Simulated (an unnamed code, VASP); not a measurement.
# One calculation of LiSi3N2, two programs

```
Li Si N
1.0
     4.92443   -2.14419    0.00000
     4.92443    2.14419    0.00000
    -0.64158    0.00000    3.19943
Li Si N
1 3 2
Direct
  0.00000 0.00000 0.00000
  0.14665 0.14665 0.58916
  0.50000 0.50000 0.00000
  0.85335 0.85335 0.41084
  0.33578 0.33578 0.42138
  0.66422 0.66422 0.57862
```

Change from the starting cell: species swapped into the Li2HfO3 type (C2/m, No. 12).

Alike in both runs: task single point; functional PBE; k mesh 4 × 4 × 6; occupations gaussian, width 0.1 eV; no spin polarisation.

```csv
,VASP,unnamed code
version,VASP 6.6.1,unnamed code
potentials or method,"VASP PAW PBE potentials, release 64 (Li_sv, Si, N)","scalar-relativistic, plane waves, PAW"
plane-wave cutoff (eV),520,420
valence electrons in the cell,25,25
```

The unnamed code gave:

```
gap on the k mesh at the Fermi level (eV) : none
rms of the force components (eV/Å)        : 1.181
```

Question: What did VASP give for the same quantities?

Answer: gap on the k mesh at the Fermi level (eV): none; rms of the force components (eV/Å): 1.185.

Atom by atom the forces differ by 0.005 eV/Å (rms over components). A gap of «none» marks a metal or a gap that the smearing closes. The functional is the same, so the differences come from potentials, cutoffs and numerics.

The k mesh is coarse, so the values compare programs but aren't converged. Noted on VASP's run: the cutoff is under 1.25 times that of the potentials, so the pressure is a little rough.

Time and hardware:

|  | VASP | unnamed code |
| --- | --- | --- |
| wall time | not given | 6.3 s |
| run on | 1 core | 1 thread |
| processor | Intel Xeon 6975P-C (Granite Rapids) | AMD EPYC (Zen 3) |
| launch command | `mpirun -np 1 vasp_std > vasp.out` | `dft run input.yaml --threads 1 --pin off --max-ram 2560MiB --backend cpu --events-out ev --progress --plain --runs-dir out` |

Each time is that of a single run on a host shared with other jobs, which can slow it. A time includes anything else that the run computed. The unnamed code was a development build.
